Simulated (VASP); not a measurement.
Input of a VASP 6.6.1 run:

File INCAR:

```
SYSTEM = SiB2
ALGO = Normal
EDIFF = 1E-7
EDIFFG = -0.08
ENCUT = 500
GGA = PE
GGA_COMPAT = .False.
IBRION = 2
ISIF = 3
ISMEAR = 0
LASPH = .True.
LCHARG = .False.
LREAL = .False.
LWAVE = .False.
NELM = 120
NELMIN = 4
NSW = 36
PREC = Accurate
SIGMA = 0.2
```

File KPOINTS:

```
k-points
0
Gamma
  7 7 7
  0 0 0
```

File POSCAR:

```
SiB2
1.0
    0.0000000000      2.3750872200      2.3750872200
    2.3750872200      0.0000000000      2.3750872200
    2.3750872200      2.3750872200      0.0000000000
Si B
1 2
Direct
    0.0000000000      0.0000000000      0.0000000000
    0.2500000000      0.2500000000      0.2500000000
    0.7500000000      0.7500000000      0.7500000000
```

Potentials or basis: VASP PAW PBE potentials, release 64 (Si, B).

Launch:

```bash
$ cat potpaw_PBE.64/Si/POTCAR potpaw_PBE.64/B/POTCAR > POTCAR
$ mpirun -np 1 vasp_std > vasp.out
```

**Question.** What does it give for the relaxed volume?

**Answer.** 9.67 Å³/atom.

**Question.** What does it give for the space group after relaxing (to 0.1 Å)?

**Answer.** Fm-3m (No. 225).

The path:
| step | energy change (eV) | largest force (eV/Å) | pressure (GPa) | volume (Å³) |
| --- | --- | --- | --- | --- |
| 1 | 0.0000 | 0.0000 | 15.09 | 26.80 |
| 2 | -0.0741 | 0.0000 | -5.73 | 30.19 |
| 3 | -0.0966 | 0.0000 | -0.02 | 29.00 |

Cost: the PBE cell relaxation behind this (3 atoms in its input) took 11 s of wall time on one MPI rank of Intel Xeon 8481C. The host was shared, so the time is rough.
